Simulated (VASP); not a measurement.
CmSe, 2 atoms in the cell. Symmetry: F-43m, No. 216, cubic system. Conventional cell: a = 6.596 Å, b = 6.596 Å, c = 6.596 Å, α = 90.00°, β = 90.00°, γ = 90.00°. Cm (site symmetry -43m) has 4 Se at 2.86 Å within 3.8 Å. Within 3.8 Å of Se (site symmetry -43m) lie 4 Cm at 2.86 Å. 

```yaml
Program: VASP 6.6.1
Task: single point
Functional: PBE
Potentials_or_basis: VASP PAW PBE potentials, release 64 (Cm, Se)
Cutoff: 520 eV
k_mesh: 8 × 8 × 8
Occupations: gaussian, width 0.05 eV
Spin: collinear spin
Starting_moments: "[7.0, 0.0] μB"
Hubbard_terms: Cm f U = 4.0 eV
Dipole_correction: no
Further_INCAR_settings: ALGO = Normal; EDIFF = 1e-06; NBANDS = 23
```

Potentials or basis: VASP PAW PBE potentials, release 64 (Cm, Se).

Launch:

```sh
$ cat potpaw_PBE.64/Cm/POTCAR potpaw_PBE.64/Se/POTCAR > POTCAR
$ mpirun -np 1 vasp_std > vasp.out
```

Hardware: 1 thread of AMD EPYC 9R45 (Zen 5) (shared host).

Estimate the wall time of this run.

It took 98 s on 1 thread of AMD EPYC 9R45 (Zen 5), with other jobs on the host, peak memory 0.27 GiB. Counts: scf iterations 20, k points 29.
